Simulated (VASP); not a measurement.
Runs of VASP 6.6.1 on LiH. The structure is that of space group P3m1 (No. 156), or close to it. The cells are those of the table. 

```tsv
cell	gap on the mesh (eV)	largest force (eV/Å)
a = 2.814, b = 2.814, c = 18.284 Å, angles 90.0, 90.0, 60.0°, 12 atoms	none	0.50
a = 2.814, b = 2.814, c = 15.784 Å, angles 90.0, 90.0, 60.0°, 12 atoms	none	0.63
a = 2.814, b = 2.814, c = 19.784 Å, angles 90.0, 90.0, 60.0°, 12 atoms	none	0.50
a = 2.814, b = 2.814, c = 14.784 Å, angles 90.0, 90.0, 60.0°, 12 atoms	(a)	1.10
a = 2.814, b = 2.814, c = 14.534 Å, angles 90.0, 90.0, 60.0°, 12 atoms	2.10	1.07
```

Alike in all rows: task single point; level PBEsol; potentials or basis VASP PAW PBE potentials, release 64 (Li_sv, H); no spin polarisation; k mesh 9 × 9 × 2; cutoff (eV) 520; smearing gaussian 0.05 eV.

Question: Estimate the missing entries.

Answer: (a) 1.45.

Caveats: the PAW data sets were made with another functional, which shifts forces and pressure a little.

A k mesh can miss the band edges.

A gap of «none» marks levels without a gap at the run's occupations.

Timing: 5 timed runs behind this (PBEsol single point; inputs of 12 atoms) took 54 to 92 s of wall time each (median 77 s), on one MPI rank of Intel Xeon Platinum 8488C (Sapphire Rapids). Launch command: `mpirun -np 1 vasp_std > vasp.out`. The hosts were shared with other jobs.
